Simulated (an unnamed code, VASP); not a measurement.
# Two plane-wave programs on Mg2GeN3

```xyz
6
Lattice="3.4802 0.0000 0.0000 -1.7401 3.0140 0.0000 0.0000 0.0000 8.5506" Properties=species:S:1:pos:R:3 pbc="T T T"
Mg    0.0000    2.0093    5.6396
Mg    1.7401    1.0047    2.9110
Ge    0.0000    0.0000    0.0000
N     0.0000    2.0093    1.6182
N     1.7401    1.0047    6.9324
N     0.0000    0.0000    4.2753
```

Change from the starting cell: species swapped into the CaMn2Te3 type (P-3m1, No. 164).

Alike in both runs: task relaxation of cell and atoms; functional PBE; k mesh 5 × 5 × 2; occupations gaussian, width 0.2 eV; no spin polarisation.

|  | VASP | unnamed code |
| --- | --- | --- |
| version | VASP 6.6.1 | unnamed code |
| potentials or method | VASP PAW PBE potentials, release 64 (Mg, Ge_d, N), cutoff 600 eV | scalar-relativistic, plane waves, PAW |
| valence electrons in the cell | 33 | 49 |

The unnamed code gave:

| Quantity | Value |
| --- | --- |
| gap on the k mesh at the Fermi level, each at its own relaxed structure (eV) | none |
| relaxed volume (Å³/atom) | 10.06 |
| relaxed cell length with the largest relative difference (Å) | 7.736 |

Task: Estimate VASP's values.

Result: gap on the k mesh at the Fermi level, each at its own relaxed structure (eV): none; relaxed volume (Å³/atom): 10.05; relaxed cell length with the largest relative difference (Å): 7.733.

A gap of «none» marks a metal or a gap that the smearing closes. VASP's potentials hold 33 valence electrons a cell and the unnamed code's 49, so a difference there can come from the potentials and not from the codes.

The k mesh is coarse, so the values compare programs but aren't converged. Noted on VASP's run: the volume moved by over 15 %.

Cost of the runs:

- unnamed code: 13 s of wall time on 1 thread of an Intel Xeon Platinum 8375C (Ice Lake), started by `dft run input.yaml --threads 1 --pin off --max-ram 2560MiB --backend cpu --events-out ev --progress --plain --runs-dir out`.

Each time is that of a single run on a shared host, so it is rough. The unnamed code's time covers its whole relaxation, of 7 steps. The unnamed code was a development build. These times show the scale of the cost.
